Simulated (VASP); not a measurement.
# SiSe3 (P6_3/m) in VASP: a series of runs, part 2 of 2

VASP 6.6.1. Earlier steps stand in the parts before.

## Step 3: Single point, PBE

This run uses another cell than the first one, of 32.26 Å³/atom.

File INCAR:

```
SYSTEM = SiSe3
ALGO = Normal
EDIFF = 1E-6
ENCUT = 520
GGA = PE
ISIF = 2
ISMEAR = -4
LASPH = .True.
LCHARG = .True.
LELF = .True.
LREAL = .False.
LVHAR = .True.
LWAVE = .False.
NBANDS = 32
NELM = 80
PREC = Accurate
SIGMA = 0.1
```

File KPOINTS:

```
k-points
0
Gamma
  4 4 3
  0 0 0
```

File POSCAR:

```
SiSe3
1.0
    2.9172003717      5.0527392597      0.0000000000
   -2.9172003717      5.0527392597      0.0000000000
    0.0000000000      0.0000000000      8.7543854592
Si Se
2 6
Direct
    0.6666666667      0.6666666667      0.2500000000
    0.3333333333      0.3333333333      0.7500000000
    0.2852708049      1.0479620068      0.2500000000
   -0.0479620068      0.3332328117      0.7500000000
    0.6667671883      0.2852708049      0.2500000000
    0.7147291951     -0.0479620068      0.7500000000
    1.0479620068      0.6667671883      0.2500000000
    0.3332328117      0.7147291951      0.7500000000
```

Potentials or basis: VASP PAW PBE potentials, release 64 (Si, Se).

Run with:

```console
$ cat potpaw_PBE.64/Si/POTCAR potpaw_PBE.64/Se/POTCAR > POTCAR
$ mpirun -np 1 vasp_std > vasp.out
```

OUTCAR:

```text
SYSTEM = SiSe3
   EDIFF = 1E-6
   ENCUT = 520
   GGA = PE
   ISIF = 2
   ISMEAR = -4
   LASPH = .True.
   LREAL = .False.
   NELM = 80
   PREC = Accurate

 ion  position               nearest neighbor table
   1  0.667  0.667  0.250-   7 2.22   3 2.22   5 2.22
   2  0.333  0.333  0.750-   4 2.22   6 2.22   8 2.22
   3  0.285  0.048  0.250-   1 2.22
   4  0.952  0.333  0.750-   2 2.22
   5  0.667  0.285  0.250-   1 2.22
   6  0.715  0.952  0.750-   2 2.22
   7  0.048  0.667  0.250-   1 2.22
   8  0.333  0.715  0.750-   2 2.22

  LATTYP: Found a hexagonal cell.
 ALAT       =     5.8344007434
 C/A-ratio  =     1.5004772288

  Lattice vectors:

 A1 = (   2.9172003717,  -5.0527392597,   0.0000000000)
 A2 = (   2.9172003717,   5.0527392597,   0.0000000000)
 A3 = (   0.0000000000,   0.0000000000,   8.7543854592)

Analysis of symmetry for initial positions (statically):
=====================================================================
 Subroutine PRICEL returns:
 Original cell was already a primitive cell.

 Routine SETGRP: Setting up the symmetry group for a
 hexagonal supercell.

 Subroutine GETGRP returns: Found 12 space group operations
 (whereof  6 operations were pure point group operations)
 out of a pool of 24 trial point group operations.

The static configuration has the point symmetry S_6 .
 The point group associated with its full space group is C_6h.

Analysis of symmetry for dynamics (positions and initial velocities):
=====================================================================
 Subroutine PRICEL returns:
 Original cell was already a primitive cell.

 Routine SETGRP: Setting up the symmetry group for a
 hexagonal supercell.

 Subroutine GETGRP returns: Found 12 space group operations
[... 123 lines left out ...]
  Fermi-wavevector in a.u.,A,eV,Ry     =   0.907771  1.715438 11.211847  0.824047
  Thomas-Fermi vector in A             =   2.031618
   LORBIT       =      0    0 simple, 1 ext, 2 COOP (PROOUT), +10 PAW based schemes
   GGA     = PE    functional components
   LHFCALC =     F    Hartree Fock is set to
   AEXX    =    0.0000 exact exchange contribution
   IVDW    =     0    specifies the selected vdW correction
   LEPSILON=     F    determine dielectric tensor
   LRPA    =     F    only Hartree local field effects (RPA)
 non-spin polarized calculation
 Fermi weights with tetrahedron method witout Bloechl corrections
  energy-cutoff  :      520.00
  volume of cell :      258.08
 maximum number of plane-waves:      6978
 NGX is ok and might be reduce to    48

 number of electron      43.9999996 magnetization

 Free energy of the ion-electron system (eV)
  ---------------------------------------------------
  ext. energy  EPLUGINS =         0.00000000
  ---------------------------------------------------
  free energy    TOTEN  =       -30.55789170 eV

  energy without entropy =      -30.55789170  energy(sigma->0) =      -30.55789170

 E-fermi :   1.1070     XC(G=0):  -7.8014

 val. band max:        0.5201222654   @ k =   0.0000   0.0000   0.0000
 cond. band min:       0.9622330300   @ k =   0.5000   0.0000   0.0000
 fundamental gap:      0.4421107646
 Fermi energy:         1.1069946514

 k-point     1 :       0.0000    0.0000    0.0000
  band No.  band energies     occupation
      1     -13.0234      2.00000
      2     -12.9453      2.00000
      3     -10.8986      2.00000
      4     -10.8986      2.00000
      5     -10.8943      2.00000
      6     -10.8943      2.00000
[... 269 lines left out ...]
     31       6.2122      0.00000
     32       6.2239      0.00000

------------------------ aborting loop because EDIFF is reached ----------------------------------------

  FORCE on cell =-STRESS in cart. coord.  units (eV):
  Direction    XX          YY          ZZ          XY          YZ          ZX
  --------------------------------------------------------------------------------------
  -------------------------------------------------------------------------------------
  Total        0.1764049      0.1764049     -0.0056183     -0.0000000     -0.0000000      0.0000000
  in kB        1.0951471      1.0951471     -0.0348793     -0.0000001     -0.0000000      0.0000000
  external PRESSURE =       0.7184716 kB  Pullay stress =       0.0000000 kB

 VOLUME and BASIS-vectors are now :
 -----------------------------------------------------------------------------
  energy-cutoff  :      520.00
  volume of cell :      258.08
      direct lattice vectors                 reciprocal lattice vectors
     2.917200372  5.052739260  0.000000000     0.171397208  0.098956224  0.000000000
    -2.917200372  5.052739260  0.000000000    -0.171397208  0.098956224  0.000000000
     0.000000000  0.000000000  8.754385459     0.000000000  0.000000000  0.114228464

 POSITION                                       TOTAL-FORCE (eV/Angst)
 -----------------------------------------------------------------------------------
      0.00000      6.73699      2.18860         0.000000     -0.000000     -0.000000
      0.00000      3.36849      6.56579         0.000000      0.000000      0.000000
      0.69228      1.68374      2.18860        -0.019554      0.000262      0.000000
      1.80518      6.49414      6.56579        -0.010003     -0.016803      0.000000
      1.11290      4.81040      2.18860         0.009550     -0.017065      0.000000
     -0.69228      8.42174      6.56579         0.019554     -0.000262     -0.000000
     -1.80518      3.61134      2.18860         0.010003      0.016803     -0.000000
     -1.11290      5.29508      6.56579        -0.009550      0.017065     -0.000000
 -----------------------------------------------------------------------------------
    total drift:                                0.000000      0.000000      0.000000

  FREE ENERGIE OF THE ION-ELECTRON SYSTEM (eV)
  ---------------------------------------------------
  free  energy   TOTEN  =       -30.5578917044 eV

  energy  without entropy=      -30.5578917044  energy(sigma->0) =      -30.55789170
```

stdout:

```text
POSCAR found type information on POSCAR SiSe
 POSCAR found :  2 types and       8 ions
 scaLAPACK will be used
 LDA part: xc-table for (Slater+PW92), standard interpolation
 POSCAR, INCAR and KPOINTS ok, starting setup
 FFT: planning ... GRIDC
 FFT: planning ... GRID_SOFT
 FFT: planning ... GRID
 WAVECAR not read
 entering main loop
 -----------------------------------------------------------------------------
|                                                                             |
|           W    W    AA    RRRRR   N    N  II  N    N   GGGG   !!!           |
|           W    W   A  A   R    R  NN   N  II  NN   N  G    G  !!!           |
|           W    W  A    A  R    R  N N  N  II  N N  N  G       !!!           |
|           W WW W  AAAAAA  RRRRR   N  N N  II  N  N N  G  GGG   !            |
|           WW  WW  A    A  R   R   N   NN  II  N   NN  G    G                |
|           W    W  A    A  R    R  N    N  II  N    N   GGGG   !!!           |
|                                                                             |
|     Tetrahedron method does not include variations of the Fermi             |
|     occupations, so forces and stress will be inaccurate. We suggest        |
|     using a different smearing scheme ISMEAR = 1 or 2 for metals in         |
|     relaxations.                                                            |
|                                                                             |
 -----------------------------------------------------------------------------
```

Run time: 41 s. Hardware: 1 thread of Intel Xeon 6975P-C (Granite Rapids), shared host; peak memory 0.4 GiB.

What came out:

```yaml
Free_energy: -30.5579 eV
Pressure: 0.1 GPa
Largest_force: 0.020 eV/Å
Band_gap_on_the_k_mesh: zero (bands 22 and 23 overlap by 1.01 eV)
```

Forces in eV/Å, atoms in the order of the input:
```
Si   0.000  0.000  0.000
Si   0.000  0.000  0.000
Se  -0.020  0.000  0.000
Se  -0.010 -0.017  0.000
Se   0.010 -0.017  0.000
Se   0.020  0.000  0.000
Se   0.010  0.017  0.000
Se  -0.010  0.017  0.000
```

Caveat: this functional lacks dispersion, which binds layers or chains, so the pressure and a relaxed spacing across them are unreliable; tetrahedron occupations give inexact forces and stress in metals.

## Step 4: Single point, PBE

This run uses another cell than the first one, of 31.60 Å³/atom.

File INCAR:

```
PREC = Accurate
ENCUT = 520
EDIFF = 1E-6
ISMEAR = 1
SIGMA = 0.2773
LREAL = False
LASPH = True
NELM = 80
ALGO = Normal
ISIF = 2
LWAVE = False
LCHARG = True
GGA = PE
LELF = True
LVHAR = True
NBANDS = 32
```

File KPOINTS:

```
Automatic mesh
0
Gamma
  6 6 4
```

File POSCAR:

```
SiSe3
1.0
    2.8979636220      5.0194202318      0.0000000000
   -2.8979636220      5.0194202318      0.0000000000
    0.0000000000      0.0000000000      8.6899385993
Si Se
2 6
Direct
    0.6666666667      0.6666666667      0.2500000000
    0.3333333333      0.3333333333      0.7500000000
    0.2818813522      1.0513891567      0.2500000000
   -0.0513891567      0.3332705089      0.7500000000
    0.6667294911      0.2818813522      0.2500000000
    0.7181186478     -0.0513891567      0.7500000000
    1.0513891567      0.6667294911      0.2500000000
    0.3332705089      0.7181186478      0.7500000000
```

Potentials or basis: VASP PAW PBE potentials, release 64 (Si, Se).

Run with:

```console
$ cat potpaw_PBE.64/Si/POTCAR potpaw_PBE.64/Se/POTCAR > POTCAR
$ mpirun -np 1 vasp_std > vasp.out
```

OUTCAR:

```text
PREC = Accurate
   ENCUT = 520
   EDIFF = 1E-6
   ISMEAR = 1
   LREAL = False
   LASPH = True
   NELM = 80
   ISIF = 2
   GGA = PE

 ion  position               nearest neighbor table
   1  0.667  0.667  0.250-   7 2.23   3 2.23   5 2.23
   2  0.333  0.333  0.750-   4 2.23   6 2.23   8 2.23
   3  0.282  0.051  0.250-   1 2.23
   4  0.949  0.333  0.750-   2 2.23
   5  0.667  0.282  0.250-   1 2.23
[... 1054 lines left out ...]
  -------------------------------------------------------------------------------------
  Total        0.2087425      0.2087425      0.0438901      0.0000000     -0.0000000      0.0000000
  in kB        1.3229039      1.3229039      0.2781529      0.0000000     -0.0000000      0.0000000
  external PRESSURE =       0.9746536 kB  Pullay stress =       0.0000000 kB

 VOLUME and BASIS-vectors are now :
 -----------------------------------------------------------------------------
  energy-cutoff  :      520.00
  volume of cell :      252.81
      direct lattice vectors                 reciprocal lattice vectors
     2.897963622  5.019420232  0.000000000     0.172534947  0.099613098  0.000000000
    -2.897963622  5.019420232  0.000000000    -0.172534947  0.099613098  0.000000000
     0.000000000  0.000000000  8.689938599     0.000000000  0.000000000  0.115075612

 POSITION                                       TOTAL-FORCE (eV/Angst)
 -----------------------------------------------------------------------------------
      0.00000      6.69256      2.17248         0.000000     -0.000000     -0.000000
      0.00000      3.34628      6.51745         0.000000     -0.000000     -0.000000
      0.66796      1.67282      2.17248        -0.021780     -0.000474      0.000000
      1.78323      6.43430      6.51745        -0.010479     -0.019099     -0.000000
      1.11528      4.76148      2.17248         0.011301     -0.018624      0.000000
     -0.66796      8.36602      6.51745         0.021780      0.000474      0.000000
     -1.78323      3.60454      2.17248         0.010479      0.019099     -0.000000
     -1.11528      5.27736      6.51745        -0.011301      0.018624      0.000000
 -----------------------------------------------------------------------------------
    total drift:                               -0.000000      0.000000      0.000000

  FREE ENERGIE OF THE ION-ELECTRON SYSTEM (eV)
  ---------------------------------------------------
  free  energy   TOTEN  =       -30.6271552414 eV

  energy  without entropy=      -30.6043392919  energy(sigma->0) =      -30.61954992
```

OSZICAR:

```text
N       E                     dE             d eps       ncg     rms          rms(c)
DAV:   1     0.232508103995E+03    0.23251E+03   -0.16878E+04  1536   0.112E+03
DAV:   2    -0.873738518326E+01   -0.24125E+03   -0.23244E+03  2072   0.185E+02
DAV:   3    -0.306148829634E+02   -0.21877E+02   -0.21556E+02  1912   0.609E+01
DAV:   4    -0.310317026401E+02   -0.41682E+00   -0.41589E+00  1976   0.958E+00
DAV:   5    -0.310379818852E+02   -0.62792E-02   -0.62735E-02  1928   0.118E+00    0.102E+01
DAV:   6    -0.307255542698E+02    0.31243E+00   -0.21239E-01  1848   0.189E+00    0.589E+00
DAV:   7    -0.306255127570E+02    0.10004E+00   -0.31868E-01  1888   0.235E+00    0.494E-01
DAV:   8    -0.306265987014E+02   -0.10859E-02   -0.36480E-02  1888   0.805E-01    0.357E-01
DAV:   9    -0.306269619431E+02   -0.36324E-03   -0.96545E-04  1944   0.146E-01    0.168E-01
DAV:  10    -0.306270783848E+02   -0.11644E-03   -0.34262E-04  1872   0.819E-02    0.652E-02
DAV:  11    -0.306271529823E+02   -0.74598E-04   -0.11137E-04  1848   0.486E-02    0.272E-02
DAV:  12    -0.306271545410E+02   -0.15586E-05   -0.39179E-06  1800   0.966E-03    0.102E-02
DAV:  13    -0.306271552414E+02   -0.70037E-06   -0.17036E-06  1456   0.576E-03
   1 F= -.30627155E+02 E0= -.30619550E+02  d E =-.228159E-01
```

Wall time 1.7 min (1 thread of Intel Xeon 6975P-C (Granite Rapids), shared host); peak memory 0.47 GiB.

Results:

```yaml
Free_energy: -30.6272 eV
Pressure: 0.1 GPa
Largest_force: 0.022 eV/Å
Band_gap_on_the_k_mesh: zero (bands 22 and 23 overlap by 1.14 eV)
```

Forces on the atoms (eV/Å):
```
Si   0.000  0.000  0.000
Si   0.000  0.000  0.000
Se  -0.022  0.000  0.000
Se  -0.010 -0.019  0.000
Se   0.011 -0.019  0.000
Se   0.022  0.000  0.000
Se   0.010  0.019  0.000
Se  -0.011  0.019  0.000
```

Caveat: this functional lacks dispersion, which binds layers or chains, so the pressure and a relaxed spacing across them are unreliable.

## Step 5: The runs side by side

```tsv
cell	k mesh	smearing	gap on the mesh (eV)	pressure (GPa)	largest force (eV/Å)
a = 5.802, b = 5.802, c = 8.814 Å, angles 90.0, 90.0, 60.0°, 8 atoms, atomic positions A	4 × 4 × 3	methfessel-paxton 0.2773 eV	none	0.1	0.06
a = 5.834, b = 5.834, c = 8.754 Å, angles 90.0, 90.0, 60.0°, 8 atoms, atomic positions B	4 × 4 × 3	tetrahedron	none	0.1	0.02
a = 5.796, b = 5.796, c = 8.690 Å, angles 90.0, 90.0, 60.0°, 8 atoms, atomic positions C	6 × 6 × 4	methfessel-paxton 0.2773 eV	none	0.1	0.02
```

Alike in all rows: task single point; level PBE; potentials or basis VASP PAW PBE potentials, release 64 (Si, Se); no spin polarisation; cutoff (eV) 520.

Caveats: this functional lacks dispersion, which binds layers or chains, so the pressure and a relaxed spacing across them are unreliable; tetrahedron occupations give inexact forces and stress in metals (at least some runs).

Total energies depend on the potentials used, so only differences within one code and one set of settings carry meaning.

The gap in the log of VASP goes by the Fermi energy; the results here count the filled bands.